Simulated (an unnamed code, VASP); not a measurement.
**Two plane-wave programs on Be3H2**

```
Be H
1.0
     4.35671    0.00000    0.00000
     0.00000    4.35671    0.00000
     0.00000    0.00000    3.36719
Be H
6 4
Cartesian
  0.0000 0.0000 0.0000
  2.1784 2.1784 0.0000
  1.4002 3.5786 1.6836
  0.7781 1.4002 1.6836
  2.9565 0.7781 1.6836
  3.5786 2.9565 1.6836
  1.4268 3.6052 0.0000
  0.7515 1.4268 0.0000
  2.9299 0.7515 0.0000
  3.6052 2.9299 0.0000
```

Alike in both runs: functional PBE; k mesh 10 × 10 × 12; occupations gaussian, width 0.1 eV; no spin polarisation.

The unnamed code relaxed the structure, and its values are those at the end. VASP's run is a single point on that final structure, the one shown.

|  | VASP | unnamed code |
| --- | --- | --- |
| version | VASP 6.6.1 | unnamed code |
| potentials or method | VASP PAW PBE potentials, release 64 (Be, H) | scalar-relativistic, plane waves, PAW |
| plane-wave cutoff (eV) | 520 | 420 |
| valence electrons in the cell | 16 | 16 |

|  | VASP | unnamed code | unnamed code less VASP |
| --- | --- | --- | --- |
| gap on the k mesh at the Fermi level (eV) | none | none | - |
| pressure (GPa) | 0.0 | 0.0 | +0.02 |

A gap of «none» marks a metal or a gap that the smearing closes.

How long it took:

|  | unnamed code | VASP |
| --- | --- | --- |
| wall time | 21 s | not given |
| run on | 1 thread | 1 core |
| processor | Intel Xeon 6975P-C (Granite Rapids) | Intel Xeon 8259CL |
| launch command | `dft run input.yaml --threads 1 --pin off --max-ram 2560MiB --backend cpu --events-out ev --progress --plain --runs-dir out` | `mpirun -np 1 vasp_std > vasp.out` |

Each run was timed once on a host shared with other jobs, which can slow it. The unnamed code's time covers its whole relaxation, of 5 steps. The unnamed code was a development build.
